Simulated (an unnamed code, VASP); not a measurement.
# IrS: VASP beside the unnamed code

```
Ir S
1.0
     3.48970    0.00000    0.00000
    -1.74485    3.02217    0.00000
     0.00000    0.00000    4.34569
Ir S
1 1
Direct
  0.99266 0.98633 0.49834
  0.66472 0.32953 0.00225
```

Change from the starting cell: atoms moved at random, drawn with an rms of 0.05 Å.

Alike in both runs: task single point; functional PBE; k mesh 9 × 9 × 6; occupations fermi-dirac, width 0.05 eV; no spin polarisation.

|  | VASP | unnamed code |
| --- | --- | --- |
| version | VASP 6.6.1 | unnamed code |
| potentials or method | VASP PAW PBE potentials, release 64 (Ir, S), cutoff 500 eV | all-electron LAPW, scalar-relativistic |

VASP gave:

- gap on the k mesh at the Fermi level (eV): none
- pressure (GPa): -27.6
- traceless stress, the component that is largest in VASP (GPa): -7.10
- rms of the force components (eV/Å): 0.085

Problem. Which values does the unnamed code return?

Solution. gap on the k mesh at the Fermi level (eV): none; pressure (GPa): -27.6; traceless stress, the component that is largest in VASP (GPa): -7.04; rms of the force components (eV/Å): 0.084.

Atom by atom the forces differ by 0.000 eV/Å (rms over components). A gap of «none» marks a metal or a gap that the smearing closes. The unnamed code ran all-electron here, and VASP with PAW potentials.

Neither program's run includes spin-orbit coupling.

How long it took:

|  | VASP | unnamed code |
| --- | --- | --- |
| wall time | not given | 68 s |
| run on | 1 core | 1 thread |
| processor | Intel Xeon 8259CL | Arm Neoverse V2 |
| launch command | `mpirun -np 1 vasp_std > vasp.out` | `dft run input.yaml --threads 1 --pin off --max-ram 3072MiB --backend cpu --events-out ev --progress --plain --runs-dir out` |

Each run was timed once on a shared host, so it is rough. A time includes anything else that the run computed. The unnamed code was a development build.
